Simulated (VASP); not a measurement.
# Si62P (a cell with a defect) in VASP: notebook, part 2 of 3

VASP 6.6.1. Earlier steps stand in the parts before.

### Step 3. Single point, PBE

Input file INCAR:

```
ALGO = Normal
EDIFF = 1E-7
ENCUT = 520
GGA = PE
ISIF = 2
ISMEAR = 0
LASPH = True
LCHARG = False
LREAL = Auto
LWAVE = False
NBANDS = 164
NELECT = 254.0
NELM = 100
PREC = Accurate
SIGMA = 0.02
```

Input file KPOINTS:

```
k-points
0
Gamma
  1 1 1
```

Input file POSCAR:

```
Si62P
1.0
   10.8600000000      0.0000000000      0.0000000000
    0.0000000000     10.8600000000      0.0000000000
    0.0000000000      0.0000000000     10.8600000000
Si P
62 1
Direct
    0.5029847145     -0.0002977901      0.0012589319
    0.6334720074      0.1237107735      0.1238980663
    0.7550347145      0.2627003683      0.0070254144
    0.8872488029      0.3829106814      0.1349975138
    0.7518389503     -0.0056811234      0.2540534070
    0.8763249540      0.1227664825      0.3739429098
   -0.0041473297     -0.0009522099      0.0000468692
    0.1306045120      0.1191369245      0.1191141805
    0.2559766114      0.2480459484     -0.0046941068
    0.3814098527      0.3729276243      0.1231583794
    0.5059304788      0.5079401473      0.0097093923
    0.6464648250      0.6210352670      0.1487655617
    0.7533489871      0.7444491713      0.0051941989
    0.8789630755      0.8685326888      0.1296863720
    0.2481433702     -0.0052119705      0.2513155617
    0.3713711786      0.1314188766      0.3719233886
    0.5092430018      0.2507988029      0.2480395948
    0.6390790055      0.3785784530      0.3748433702
    0.8004348987      0.5106660221      0.2907121547
    0.4854314917      0.0056151013      0.5058586556
    0.6165895948      0.1251741252      0.6311085635
    0.7469834254      0.2411773481      0.5027063536
    0.8708066298      0.3726627072      0.6210602210
    0.7426174033      0.0059648250      0.7617696133
    0.8743401473      0.1329348987      0.8786689687
    0.0080473297      0.4949872928     -0.0065253223
    0.1356260589      0.6222290055      0.1120211786
    0.2568417127      0.7570039595     -0.0055516575
    0.3814841621      0.8750861878      0.1296663904
    0.0065046041      0.2420283610      0.2455896869
    0.1181554328      0.3789974217      0.3684627993
    0.2524249540      0.4967863720      0.2439203499
    0.3748441989      0.6215982505      0.3722419890
    0.5068622468      0.7491936464      0.2576470534
    0.6188710866      0.8828111418      0.3881333333
   -0.0026378453     -0.0082527624      0.4945162983
    0.1261660221      0.1214127993      0.6150348066
    0.2480763352      0.2589430939      0.4964201657
    0.3752718232      0.3829979742      0.6232379374
    0.5062946593      0.5012066298      0.4945246777
    0.6294443831      0.6320151013      0.6199603131
    0.8649638122      0.8837796501      0.6317046041
    0.2465904236     -0.0003110497      0.7482664825
    0.3781081031      0.1222344383      0.8717363720
    0.4978686924      0.2581977901      0.7534453039
    0.6248647330      0.3834302947      0.8796430939
    0.7514790055      0.5018011050      0.7472880295
    0.8769779006      0.6217514733      0.8756833333
   -0.0049716390      0.7237194291      0.2412813996
    0.1146598527      0.8605649171      0.3650704420
   -0.0374771639      0.4967874770      0.4660591160
    0.1007017495      0.6205810313      0.6048392265
    0.2424471455      0.7425849908      0.4941755064
    0.3652744936      0.8696480663      0.6243557090
    0.0013340700      0.2460112339      0.7418016575
    0.1284677716      0.3693481584      0.8660278085
    0.2405956722      0.5048117864      0.7403424494
    0.3754719153      0.6260104052      0.8713392265
    0.4997537753      0.7491395948      0.7461736648
    0.6237801105      0.8686736648      0.8800236648
   -0.0069711786      0.7493916206      0.7451469613
    0.1199863720      0.8756082873      0.8719490792
    0.7475918969      0.7643546961      0.5048891344
```

Potentials or basis: VASP PAW PBE potentials, release 64 (Si, P).

Launch:

```sh
> cat potpaw_PBE.64/Si/POTCAR potpaw_PBE.64/P/POTCAR > POTCAR
> mpirun -np 1 vasp_gam > vasp.out
```

OUTCAR:

```text
EDIFF = 1E-7
   ENCUT = 520
   GGA = PE
   ISIF = 2
   ISMEAR = 0
   LASPH = True
   LREAL = Auto
   NELECT = 254.0
   NELM = 100
   PREC = Accurate

 ion  position               nearest neighbor table
   1  0.503  1.000  0.001-  60 2.34  29 2.35  44 2.36   2 2.37
   2  0.633  0.124  0.124-  17 2.35   1 2.37   5 2.37   3 2.37
   3  0.755  0.263  0.007-  25 2.37  46 2.37   2 2.37   4 2.39
   4  0.887  0.383  0.135-  30 2.34  26 2.36  19 2.38   3 2.39
   5  0.752  0.994  0.254-   6 2.34  14 2.37   2 2.37  35 2.38
   6  0.876  0.123  0.374-  36 2.34   5 2.34  22 2.36  30 2.37
[... 40 lines left out ...]
  47  0.751  0.502  0.747-  48 2.34  23 2.35  46 2.37  41 2.38
  48  0.877  0.622  0.876-  47 2.34  61 2.35  13 2.36  26 2.36
  49  0.995  0.724  0.241-  27 2.35  14 2.35  50 2.39
  50  0.115  0.861  0.365-  53 2.35  36 2.37  49 2.39  15 2.40
  51  0.963  0.497  0.466-  31 2.37  23 2.38  52 2.52  19 2.60
  52  0.101  0.621  0.605-  53 2.36  61 2.38  57 2.46  51 2.52
  53  0.242  0.743  0.494-  50 2.35  33 2.36  52 2.36  54 2.38
  54  0.365  0.870  0.624-  43 2.34  20 2.35  59 2.37  53 2.38
[... 297 lines left out ...]
 Fermi energy:         6.1964950190

 k-point     1 :       0.0000    0.0000    0.0000
  band No.  band energies     occupation
      1      -6.3378      2.00000
      2      -5.7655      2.00000
      3      -5.1381      2.00000
      4      -5.1273      2.00000
      5      -5.1101      2.00000
      6      -5.0673      2.00000
[... 131 lines left out ...]
    138       6.8910      0.00000
    139       6.9204      0.00000
 [bands above 139 left out]

------------------------ aborting loop because EDIFF is reached ----------------------------------------

  FORCE on cell =-STRESS in cart. coord.  units (eV):
  Direction    XX          YY          ZZ          XY          YZ          ZX
  --------------------------------------------------------------------------------------
  -------------------------------------------------------------------------------------
  Total       14.3892308     20.1956943     16.3071830     -6.2369914      2.2090011    -11.6242003
  in kB       17.9994272     25.2627076     20.3985854     -7.8018258      2.7632300    -14.5406624
  external PRESSURE =      21.2202401 kB  Pullay stress =       0.0000000 kB

 VOLUME and BASIS-vectors are now :
 -----------------------------------------------------------------------------
  energy-cutoff  :      520.00
  volume of cell :     1280.82
      direct lattice vectors                 reciprocal lattice vectors
    10.860000000  0.000000000  0.000000000     0.092081031  0.000000000  0.000000000
     0.000000000 10.860000000  0.000000000     0.000000000  0.092081031  0.000000000
     0.000000000  0.000000000 10.860000000     0.000000000  0.000000000  0.092081031

 POSITION                                       TOTAL-FORCE (eV/Angst)
 -----------------------------------------------------------------------------------
      5.46241     10.85677      0.01367        -0.018295      0.006911     -0.010324
      6.87951      1.34350      1.34553        -0.075249      0.020059      0.025849
      8.19968      2.85293      0.07630        -0.035772     -0.070937     -0.040334
      9.63552      4.15841      1.46607        -0.041597     -0.057563     -0.053647
      8.16497     10.79830      2.75902         0.001439      0.048535     -0.041089
      9.51689      1.33324      4.06102        -0.005214      0.009339      0.006733
[... 55 lines left out ...]
      1.30305      9.50911      9.46937         0.031961     -0.028136     -0.013198
      8.11885      8.30089      5.48310         0.096561     -0.141324     -0.107304
 -----------------------------------------------------------------------------------
    total drift:                               -0.014907      0.005404     -0.004331

  FREE ENERGIE OF THE ION-ELECTRON SYSTEM (eV)
  ---------------------------------------------------
  free  energy   TOTEN  =      -326.5100061242 eV

  energy  without entropy=     -326.5100061242  energy(sigma->0) =     -326.51000612
```

OSZICAR:

```text
N       E                     dE             d eps       ncg     rms          rms(c)
DAV:   1     0.128646118564E+04    0.12865E+04   -0.11057E+05   328   0.136E+03
DAV:   2    -0.155809173234E+03   -0.14423E+04   -0.13609E+04   424   0.218E+02
DAV:   3    -0.327355616184E+03   -0.17155E+03   -0.16456E+03   416   0.643E+01
DAV:   4    -0.332905594953E+03   -0.55500E+01   -0.55025E+01   392   0.136E+01
DAV:   5    -0.333029576392E+03   -0.12398E+00   -0.12359E+00   392   0.238E+00    0.274E+01
DAV:   6    -0.328322666435E+03    0.47069E+01   -0.32076E+00   376   0.299E+00    0.168E+01
DAV:   7    -0.326482863758E+03    0.18398E+01   -0.59260E+00   376   0.406E+00    0.140E+00
DAV:   8    -0.326493643596E+03   -0.10780E-01   -0.43502E-01   360   0.135E+00    0.102E+00
DAV:   9    -0.326501676939E+03   -0.80333E-02   -0.33489E-02   384   0.356E-01    0.546E-01
DAV:  10    -0.326507063740E+03   -0.53868E-02   -0.92753E-03   360   0.176E-01    0.224E-01
DAV:  11    -0.326509681532E+03   -0.26178E-02   -0.27813E-03   360   0.107E-01    0.104E-01
DAV:  12    -0.326509911193E+03   -0.22966E-03   -0.26479E-04   408   0.323E-02    0.633E-02
DAV:  13    -0.326510002984E+03   -0.91791E-04   -0.15122E-04   352   0.254E-02    0.210E-02
DAV:  14    -0.326510002430E+03    0.55406E-06   -0.10725E-05   384   0.690E-03    0.105E-02
DAV:  15    -0.326510005058E+03   -0.26277E-05   -0.65017E-06   392   0.480E-03    0.326E-03
DAV:  16    -0.326510006107E+03   -0.10489E-05   -0.10413E-06   360   0.199E-03    0.279E-03
DAV:  17    -0.326510006124E+03   -0.17240E-07   -0.15875E-07   224   0.773E-04
   1 F= -.32651001E+03 E0= -.32651001E+03  d E =-.901086E-14
```

stdout:

```text
POSCAR found type information on POSCAR SiP
 POSCAR found :  2 types and      63 ions
 scaLAPACK will be used
 LDA part: xc-table for (Slater+PW92), standard interpolation
 POSCAR, INCAR and KPOINTS ok, starting setup
 FFT: planning ... GRIDC
 FFT: planning ... GRID_SOFT
 FFT: planning ... GRID
 WAVECAR not read
 entering main loop
 the old and the new charge density differ
 old charge density:   253.00000 new  254.00000
    0.274E+01
```

Wall time 7.8 min (1 thread of Oxide Virtual Turin-like, shared host); peak memory 1.1 GiB.

What came out:

- Free energy: -326.5100 eV
- Largest force: 0.202 eV/Å

Forces in eV/Å, atoms in the order of the input:
```
Si  -0.018  0.007 -0.010
Si  -0.075  0.020  0.026
Si  -0.036 -0.071 -0.040
Si  -0.042 -0.058 -0.054
Si   0.001  0.049 -0.041
Si  -0.005  0.009  0.007
Si   0.036 -0.008 -0.048
Si  -0.019  0.008  0.001
Si  -0.030  0.029  0.030
Si  -0.045  0.033  0.017
Si   0.001 -0.053 -0.049
Si  -0.070  0.015 -0.053
Si  -0.018  0.046 -0.019
Si  -0.003  0.080 -0.040
Si   0.028  0.023  0.006
Si   0.056 -0.046  0.024
Si  -0.050  0.037  0.028
Si  -0.054  0.008  0.038
Si  -0.107 -0.049 -0.153
Si   0.111 -0.080 -0.044
Si   0.042 -0.036 -0.034
Si   0.004  0.056  0.000
Si   0.025  0.044 -0.005
Si   0.035 -0.055 -0.072
Si   0.022 -0.040 -0.036
Si  -0.052  0.050  0.045
Si  -0.116  0.031  0.127
Si  -0.043 -0.053  0.035
Si  -0.032 -0.008 -0.035
Si  -0.019  0.017  0.018
Si   0.063 -0.061  0.020
Si  -0.019  0.038  0.053
Si   0.013  0.018  0.016
Si  -0.019  0.002 -0.044
Si   0.084 -0.073 -0.074
Si   0.013  0.047  0.033
Si  -0.032  0.018  0.075
Si   0.019 -0.067  0.034
Si   0.014 -0.032  0.014
Si  -0.037  0.016  0.044
Si  -0.007  0.022  0.015
Si   0.004 -0.069 -0.068
Si   0.024 -0.008  0.002
Si  -0.029  0.017  0.018
Si   0.015 -0.064 -0.024
Si   0.002 -0.040 -0.052
Si  -0.001  0.014  0.002
Si  -0.006  0.022 -0.010
Si  -0.054  0.127  0.095
Si   0.049  0.107  0.051
Si   0.116 -0.023  0.035
Si   0.070 -0.004  0.050
Si   0.014  0.048  0.024
Si   0.056  0.026 -0.010
Si  -0.019  0.055  0.038
Si  -0.024  0.041  0.058
Si   0.032 -0.021  0.030
Si  -0.003 -0.027  0.036
Si  -0.031  0.023  0.039
Si   0.006  0.027 -0.028
Si   0.031 -0.016 -0.021
Si   0.032 -0.028 -0.013
P    0.097 -0.141 -0.107
```

Levels at points of the mesh, in eV from the Fermi level:
| k point | band 124 | band 125 | band 126 | band 127 | band 128 | band 129 | band 130 | band 131 |
| --- | --- | --- | --- | --- | --- | --- | --- | --- |
| (0.00, 0.00, 0.00) | -0.85 | -0.70 | -0.45 | -0.11 | 0.13 | 0.16 | 0.23 | 0.28 |

Caveat: the k points lie up to 0.58 Å⁻¹ apart; the cell carries a net charge on a neutralising background, which shifts energy and pressure; the cell is charged against a uniform background, so pressure and absolute levels hang on convention.

[end of part 2 of 3]
